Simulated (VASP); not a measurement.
Set up this calculation in VASP 6.6.1, as the native input.

| Item | Value |
| --- | --- |
| Task | single point |
| Functional | PBE |
| Potentials or basis | VASP PAW PBE potentials, release 64 (Sn_d, C) |
| Cutoff | 520 eV |
| k mesh | 8 × 8 × 4 |
| Occupations | gaussian, width 0.1 eV |
| Spin | no spin polarisation |
| Dipole correction | no |
| k mesh for the DOS | 12 × 12 × 6 |
| Occupations for the DOS | tetrahedron |
| Further INCAR settings | ALGO = Normal; EDIFF = 1e-06 |

Crystal: Sn3C5.

```
CELL_PARAMETERS angstrom
3.72925 0.00000 0.00000
0.00000 3.72925 0.00000
0.00000 0.00000 9.34430
ATOMIC_POSITIONS crystal
Sn 0.50000 0.50000 0.18783
Sn 0.50000 0.50000 0.81217
Sn 0.00000 0.00000 0.50000
C 0.00000 0.00000 0.14173
C 0.00000 0.00000 0.85827
C 0.00000 0.00000 0.00000
C 0.50000 0.50000 0.42967
C 0.50000 0.50000 0.57033
```

The input as run:

POSCAR

```
Sn3C5
1.0
    3.7292499649      0.0000000000      0.0000000000
    0.0000000000      3.7292499649      0.0000000000
    0.0000000000      0.0000000000      9.3442982821
Sn C
3 5
Direct
    0.5000000000      0.5000000000      0.1878330257
    0.5000000000      0.5000000000      0.8121669743
    0.0000000000      0.0000000000      0.5000000000
    0.0000000000      0.0000000000      0.1417286681
    0.0000000000      0.0000000000      0.8582713319
    0.0000000000      0.0000000000      0.0000000000
    0.5000000000      0.5000000000      0.4296713340
    0.5000000000      0.5000000000      0.5703286660
```

INCAR.step1

```
SYSTEM = Sn3C5
ALGO     = Normal         ! electronic algorithm
EDIFF    = 1E-6           ! SCF threshold, eV
ENCUT    = 520            ! plane-wave cutoff, eV
GGA      = PE             ! functional
GGA_COMPAT= .FALSE.      
ISIF     = 2              ! what is computed and relaxed
ISMEAR   = 0              ! smearing method
LASPH    = .TRUE.         ! aspherical terms in the spheres
LCHARG   = .TRUE.         ! write CHGCAR
LORBIT   = 11             ! projections on sites
LREAL    = .FALSE.        ! projectors in reciprocal space
LWAVE    = .FALSE.        ! write WAVECAR
NBANDS   = 41             ! bands
NEDOS    = 2001           ! points of the DOS
NELM     = 120            ! most SCF steps
PREC     = Accurate       ! precision mode
SIGMA    = 0.1            ! smearing width, eV
```

KPOINTS.step1

```
k-points
0
G
  8 8 4
  0 0 0
```

INCAR.step2

```
SYSTEM = Sn3C5
ALGO     = Normal         ! electronic algorithm
EDIFF    = 1E-6           ! SCF threshold, eV
ENCUT    = 520            ! plane-wave cutoff, eV
GGA      = PE             ! functional
GGA_COMPAT= .FALSE.      
ICHARG   = 11             ! starting density
ISIF     = 2              ! what is computed and relaxed
ISMEAR   = -5             ! smearing method
LASPH    = .TRUE.         ! aspherical terms in the spheres
LCHARG   = .FALSE.        ! write CHGCAR
LORBIT   = 11             ! projections on sites
LREAL    = .FALSE.        ! projectors in reciprocal space
LWAVE    = .FALSE.        ! write WAVECAR
NEDOS    = 2001           ! points of the DOS
NELM     = 120            ! most SCF steps
PREC     = Accurate       ! precision mode
SIGMA    = 0.1            ! smearing width, eV
```

KPOINTS.step2

```
k-points
0
G
  12 12 6
  0 0 0
```

Potentials or basis: VASP PAW PBE potentials, release 64 (Sn_d, C).

Command:

```sh
$ cat potpaw_PBE.64/Sn_d/POTCAR potpaw_PBE.64/C/POTCAR > POTCAR
$ cp INCAR.step1 INCAR
$ cp KPOINTS.step1 KPOINTS
$ mpirun -np 1 vasp_std > vasp.out
$ cp INCAR.step2 INCAR
$ cp KPOINTS.step2 KPOINTS
$ mpirun -np 1 vasp_std > vasp.out
```

It gave:

| Property | Result |
| --- | --- |
| Valence electrons inside the program's atomic spheres | Sn 12.07, 12.10 (each value once); C 2.40, 2.63, 2.45 (each value once) |

Run time: 11 min on 1 thread of Oxide Virtual Turin-like Processor (shared host), peak memory 0.47 GiB.
